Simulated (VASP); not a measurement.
# Al2Cu3 (P-3m1) in VASP: single point with PBE

Aim: the single point of Al2Cu3 with PBE.

Program: VASP 6.6.1. These are calculated values, not measurements. Logs are shortened: lines on timing, memory, paths and dates and some standing lists are left out, and cuts for length are marked.

## 1. The cell of the first run

The structure is trigonal, space group P-3m1 (No. 164). The conventional cell has a = 2.698 Å, b = 2.698 Å, c = 21.717 Å, α = 90.00°, β = 90.00°, γ = 120.00°. Within 3.6 Å of Al (site symmetry 3m) lie 12 Al at 2.70 to 2.94 Å. Al (site symmetry 3m) has 3 Cu at 2.60 Å and 9 Al at 2.70 to 2.90 Å within 3.4 Å. Within 3.4 Å of Cu (site symmetry 3m) lie 9 Cu at 2.57 to 2.70 Å and 3 Al at 2.60 Å. Within 3.4 Å of Cu (site symmetry 3m) lie 12 Cu at 2.56 to 2.70 Å. Cu (site symmetry 3m) has 12 Cu at 2.56 to 2.70 Å within 3.4 Å.

## 2. Single point, PBE

Input file POSCAR:

```
Al2Cu3
1.0
    2.6980838725      0.0000000000      0.0000000000
   -1.3490419363      2.3366091752      0.0000000000
    0.0000000000      0.0000000000     21.7166669626
Al Cu
4 6
Direct
    0.3333333333      0.6666666667      0.0573696206
    0.3333333333      0.6666666667      0.8299111950
    0.6666666667      0.3333333333      0.1700888050
    0.6666666667      0.3333333333      0.9426303794
    0.3333333333      0.6666666667      0.2657354210
    0.3333333333      0.6666666667      0.4533115809
    0.3333333333      0.6666666667      0.6399889369
    0.6666666667      0.3333333333      0.3600110631
    0.6666666667      0.3333333333      0.5466884191
    0.6666666667      0.3333333333      0.7342645790
```

Input file INCAR.step1:

```
  PREC = Accurate
  ENCUT = 520
  EDIFF = 1E-6
  ISMEAR = 0
  SIGMA = 0.1
  LREAL = F
  LASPH = T
  NELM = 80
  ALGO = Fast
  ISIF = 2
  LWAVE = F
  LCHARG = T
  LMAXMIX = 4
  GGA = PE
  NBANDS = 50
```

Input file KPOINTS.step1:

```
Automatic mesh
0
Gamma
  18 18 2
```

Input file INCAR.step2:

```
  PREC = Accurate
  ENCUT = 520
  EDIFF = 1E-6
  ISMEAR = -5
  SIGMA = 0.1
  LREAL = F
  LASPH = T
  NELM = 80
  ALGO = Fast
  ISIF = 2
  LWAVE = F
  LCHARG = F
  LMAXMIX = 4
  GGA = PE
  LORBIT = 11
  NBANDS = 50
  NEDOS = 2001
  ICHARG = 11
```

Input file KPOINTS.step2:

```
Automatic mesh
0
Gamma
  27 27 3
```

Potentials or basis: VASP PAW PBE potentials, release 64 (Al, Cu).

Started as:

```sh
cat potpaw_PBE.64/Al/POTCAR potpaw_PBE.64/Cu/POTCAR > POTCAR
cp INCAR.step1 INCAR
cp KPOINTS.step1 KPOINTS
mpirun -np 1 vasp_std > vasp.out
cp INCAR.step2 INCAR
cp KPOINTS.step2 KPOINTS
mpirun -np 1 vasp_std > vasp.out
```

OUTCAR:

```text
PREC = Accurate
   ENCUT = 520
   EDIFF = 1E-6
   ISMEAR = -5
   LREAL = F
   LASPH = T
   NELM = 80
   ISIF = 2
   GGA = PE
   LORBIT = 11
   ICHARG = 11

 ion  position               nearest neighbor table
   1  0.333  0.667  0.057-   3 2.90   3 2.90   3 2.90   4 2.94   4 2.94   4 2.94
   2  0.333  0.667  0.830-  10 2.60  10 2.60  10 2.60   4 2.90   4 2.90   4 2.90
   3  0.667  0.333  0.170-   5 2.60   5 2.60   5 2.60   1 2.90   1 2.90   1 2.90
   4  0.667  0.333  0.943-   2 2.90   2 2.90   2 2.90   1 2.94   1 2.94   1 2.94
   5  0.333  0.667  0.266-   8 2.57   8 2.57   8 2.57   3 2.60   3 2.60   3 2.60
   6  0.333  0.667  0.453-   8 2.56   8 2.56   8 2.56   9 2.56   9 2.56   9 2.56
   7  0.333  0.667  0.640-   9 2.56   9 2.56   9 2.56  10 2.57  10 2.57  10 2.57
   8  0.667  0.333  0.360-   6 2.56   6 2.56   6 2.56   5 2.57   5 2.57   5 2.57
   9  0.667  0.333  0.547-   7 2.56   7 2.56   7 2.56   6 2.56   6 2.56   6 2.56
  10  0.667  0.333  0.734-   7 2.57   7 2.57   7 2.57   2 2.60   2 2.60   2 2.60

  LATTYP: Found a hexagonal cell.
 ALAT       =     2.6980838725
 C/A-ratio  =     8.0489221199

  Lattice vectors:

 A1 = (   2.6980838725,   0.0000000000,   0.0000000000)
 A2 = (  -1.3490419363,   2.3366091752,   0.0000000000)
 A3 = (   0.0000000000,   0.0000000000,  21.7166669626)

Analysis of symmetry for initial positions (statically):
=====================================================================
 Subroutine PRICEL returns:
 Original cell was already a primitive cell.

 Routine SETGRP: Setting up the symmetry group for a
 hexagonal supercell.

 Subroutine GETGRP returns: Found 12 space group operations
 (whereof 12 operations were pure point group operations)
 out of a pool of 24 trial point group operations.

The static configuration has the point symmetry D_3d.

Analysis of symmetry for dynamics (positions and initial velocities):
=====================================================================
 Subroutine PRICEL returns:
 Original cell was already a primitive cell.

 Routine SETGRP: Setting up the symmetry group for a
 hexagonal supercell.

 Subroutine GETGRP returns: Found 12 space group operations
 (whereof 12 operations were pure point group operations)
 out of a pool of 24 trial point group operations.

The dynamic configuration has the point symmetry D_3d.

 Subroutine INISYM returns: Found 12 space group operations
 (whereof 12 operations are pure point group operations),
 and found     1 'primitive' translations

----------------------------------------------------------------------------------------

                                     Primitive cell

  volume of cell :     136.9099

  direct lattice vectors                    reciprocal lattice vectors
     2.698083872  0.000000000  0.000000000     0.370633400  0.213985293  0.000000000
    -1.349041936  2.336609175  0.000000000     0.000000000  0.427970587  0.000000000
     0.000000000  0.000000000 21.716666963     0.000000000  0.000000000  0.046047582

  length of vectors
     2.698083872  2.698083873 21.716666963     0.427970587  0.427970587  0.046047582

  position of ions in fractional coordinates (direct lattice)
     0.333333333  0.666666667  0.057369621
     0.333333333  0.666666667  0.829911195
     0.666666667  0.333333333  0.170088805
     0.666666667  0.333333333  0.942630379
     0.333333333  0.666666667  0.265735421
     0.333333333  0.666666667  0.453311581
     0.333333333  0.666666667  0.639988937
     0.666666667  0.333333333  0.360011063
     0.666666667  0.333333333  0.546688419
     0.666666667  0.333333333  0.734264579

  ion indices of the primitive-cell ions
   primitive index   ion index
                 1           1
                 2           2
                 3           3
                 4           4
                 5           5
                 6           6
                 7           7
                 8           8
                 9           9
                10          10

----------------------------------------------------------------------------------------

 KPOINTS: Automatic mesh

Automatic generation of k-mesh.
 Grid dimensions read from file:
 generate k-points for:   27   27    3

 Generating k-lattice:

  Cartesian coordinates                     Fractional coordinates (reciprocal lattice)
     0.013727163  0.007925381  0.000000000     0.037037037  0.000000000  0.000000000
     0.000000000  0.015850762  0.000000000     0.000000000  0.037037037  0.000000000
     0.000000000  0.000000000  0.015349194     0.000000000  0.000000000  0.333333333

  Length of vectors
     0.015850762  0.015850762  0.015349194

  Shift w.r.t. Gamma in fractional coordinates (k-lattice)
     0.000000000  0.000000000  0.000000000

 TETIRR: Found   3156 inequivalent tetrahedra from    13122

 Subroutine IBZKPT returns following result:
 ===========================================

 Found    211 irreducible k-points:

 Following reciprocal coordinates:
            Coordinates               Weight
  0.000000  0.000000  0.000000      1.000000
  0.037037  0.000000  0.000000      6.000000
  0.074074  0.000000  0.000000      6.000000
  0.111111  0.000000  0.000000      6.000000
  0.148148 -0.000000  0.000000      6.000000
  0.185185 -0.000000  0.000000      6.000000
[... 16 lines left out ...]
  0.333333  0.037037  0.000000     12.000000
  0.370370  0.037037  0.000000     12.000000
 [... further k-points ...]
   k-points           NKPTS =    211   k-points in BZ     NKDIM =    211   number of bands    NBANDS=     50
   number of dos      NEDOS =   2001   number of ions     NIONS =     10
   total plane-waves  NPLWV =  64800
   dimension x,y,z NGX =    20 NGY =   20 NGZ =  162
   dimension x,y,z NGXF=    40 NGYF=   40 NGZF=  324
   ions per type =               4   6
   NGX,Y,Z   is equivalent  to a cutoff of  12.32, 12.32, 12.40 a.u.
   NGXF,Y,Z  is equivalent  to a cutoff of  24.65, 24.65, 24.80 a.u.
 SYSTEM =  unknown system
   PREC   = accura    normal or accurate (medium, high low for compatibility)
   ISTART =      0    job   : 0-new  1-cont  2-samecut
   ICHARG =     11    charge: 1-file 2-atom 10-const
   ISPIN  =      1    spin polarized calculation?
   LNONCOLLINEAR =      F non collinear calculations
   LSORBIT =      F    spin-orbit coupling
   LASPH  =      T    aspherical Exc in radial PAW
   ENCUT  =  520.0 eV  38.22 Ry    6.18 a.u.   5.02  5.02 40.38*2*pi/ulx,y,z
   NELM   =     80;   NELMIN=  2; NELMDL=  0     # of ELM steps
   EDIFF  = 0.1E-05   stopping-criterion for ELM
   LREAL  =      F    real-space projection
   EDIFFG = 0.1E-04   stopping-criterion for IOM
   NSW    =      0    number of steps for IOM
   IBRION =     -1    ionic relax: 0-MD 1-quasi-New 2-CG
   NFREE  =      0    steps in history (QN), initial steepest desc. (CG)
   ISIF   =      2    stress and relaxation
   ISYM   =      2    0-nonsym 1-usesym 2-fastsym
   POTIM  = 0.5000    time-step for ionic-motion
   TEBEG  =    0.0;   TEEND  =   0.0 temperature during run
   PSTRESS=    0.0 pullay stress
   NELECT =      78.0000    total number of electrons
   NUPDOWN=      -1.0000    fix difference up-down
   EMIN   =  10.00;   EMAX   =-10.00  energy-range for DOS
   EFERMI =   0.00;   METHOD = LEGACY
   ISMEAR =    -5;   SIGMA  =   0.10  broadening in eV -4-tet -1-fermi 0-gaus
   EFERMI_NEDOS =   21; number of points for ismear=-14 and -15
   IALGO  =     68    algorithm
   IMIX   =      4    mixing-type and parameters
     AMIX     =   0.40;   BMIX     =  1.00
     AMIX_MAG =   1.60;   BMIX_MAG =  1.00
  volume/ion in A,a.u.               =      13.69        92.39
  Fermi-wavevector in a.u.,A,eV,Ry     =   1.357151  2.564643 25.060007  1.841859
  Thomas-Fermi vector in A             =   2.484094
   LORBIT       =     11    0 simple, 1 ext, 2 COOP (PROOUT), +10 PAW based schemes
   GGA     = PE    functional components
   LHFCALC =     F    Hartree Fock is set to
   AEXX    =    0.0000 exact exchange contribution
   IVDW    =     0    specifies the selected vdW correction
   LEPSILON=     F    determine dielectric tensor
   LRPA    =     F    only Hartree local field effects (RPA)
 non-spin polarized calculation
 RMM-DIIS sequential band-by-band and
 Fermi weights with tetrahedron method with Bloechl corrections
  energy-cutoff  :      520.00
  volume of cell :      136.91
 maximum number of plane-waves:      3744

 number of electron      77.9999969 magnetization

 Free energy of the ion-electron system (eV)
  ---------------------------------------------------
  ext. energy  EPLUGINS =         0.00000000
  ---------------------------------------------------
  free energy    TOTEN  =       -37.09658079 eV

  energy without entropy =      -37.09658079  energy(sigma->0) =      -37.09658079

 E-fermi :   7.7366     XC(G=0): -11.5038

 val. band max:        7.8157670754   @ k =   0.2963   0.1111   0.3333
 cond. band min:       7.6812939047   @ k =   0.1111   0.0741   0.0000
 fundamental gap:     -0.1344731707
 Fermi energy:         7.7365793713

 k-point     1 :       0.0000    0.0000    0.0000
  band No.  band energies     occupation
      1      -3.6538      2.00000
      2      -3.1155      2.00000
      3      -2.0369      2.00000
      4      -0.8231      2.00000
      5      -0.7097      2.00000
      6       0.4322      2.00000
[... 42 lines left out ...]
     49      20.7819      0.00000
     50      21.1064      0.00000
[... 1217 lines left out ...]
     49      13.5423      0.00000
     50      14.0731      0.00000

 [... further k-points ...]

------------------------ aborting loop because EDIFF is reached ----------------------------------------

  FORCE on cell =-STRESS in cart. coord.  units (eV):
  Direction    XX          YY          ZZ          XY          YZ          ZX
  --------------------------------------------------------------------------------------
  -------------------------------------------------------------------------------------
  Total        0.2005448      0.2005448     -0.2258109     -0.0000000      0.0000000      0.0000000
  in kB        2.3468611      2.3468611     -2.6425352     -0.0000000      0.0000000      0.0000000
  external PRESSURE =       0.6837290 kB  Pullay stress =       0.0000000 kB

 VOLUME and BASIS-vectors are now :
 -----------------------------------------------------------------------------
  energy-cutoff  :      520.00
  volume of cell :      136.91
      direct lattice vectors                 reciprocal lattice vectors
     2.698083872  0.000000000  0.000000000     0.370633400  0.213985293  0.000000000
    -1.349041936  2.336609175  0.000000000     0.000000000  0.427970587  0.000000000
     0.000000000  0.000000000 21.716666963     0.000000000  0.000000000  0.046047582

 POSITION                                       TOTAL-FORCE (eV/Angst)
 -----------------------------------------------------------------------------------
     -0.00000      1.55774      1.24588        -0.000000      0.000000      0.007261
     -0.00000      1.55774     18.02291        -0.000000      0.000000      0.043516
      1.34904      0.77887      3.69376        -0.000000      0.000000     -0.043516
      1.34904      0.77887     20.47079        -0.000000     -0.000000     -0.007261
     -0.00000      1.55774      5.77089         0.000000     -0.000000      0.006811
     -0.00000      1.55774      9.84442         0.000000      0.000000      0.004651
     -0.00000      1.55774     13.89843         0.000000      0.000000      0.009590
      1.34904      0.77887      7.81824        -0.000000      0.000000     -0.009590
      1.34904      0.77887     11.87225        -0.000000     -0.000000     -0.004651
      1.34904      0.77887     15.94578        -0.000000      0.000000     -0.006811
 -----------------------------------------------------------------------------------
    total drift:                               -0.000000      0.000000     -0.000000

  FREE ENERGIE OF THE ION-ELECTRON SYSTEM (eV)
  ---------------------------------------------------
  free  energy   TOTEN  =       -37.0965807858 eV

  energy  without entropy=      -37.0965807858  energy(sigma->0) =      -37.09658079

 total charge

# of ion       s       p       d       tot
------------------------------------------
    1        0.436   0.359   0.000   0.795
    2        0.418   0.386   0.000   0.805
    3        0.418   0.386   0.000   0.805
    4        0.436   0.359   0.000   0.795
    5        0.431   0.373   9.161   9.965
    6        0.425   0.330   9.171   9.926
    7        0.423   0.329   9.176   9.928
    8        0.423   0.329   9.176   9.928
    9        0.425   0.330   9.171   9.926
   10        0.431   0.373   9.161   9.965
--------------------------------------------------
tot          4.268   3.553  55.016  62.837
```

Run time: 17 min. Hardware: 1 thread of Intel Xeon 6975P-C (Granite Rapids), shared host; peak memory 0.99 GiB.

What came out:

* Valence electrons inside the program's atomic spheres: Al 0.80, 0.81 (each value once); Cu 9.96, 9.93 (each value once)

Levels at points of the mesh, in eV from the Fermi level:
```csv
k point,band 35,band 36,band 37,band 38,band 39,band 40,band 41,band 42,band 43,band 44
"(0.00, 0.00, 0.00)",-1.93,-1.75,-1.73,-1.73,-1.62,-1.62,-1.33,1.02,3.38,6.39
```
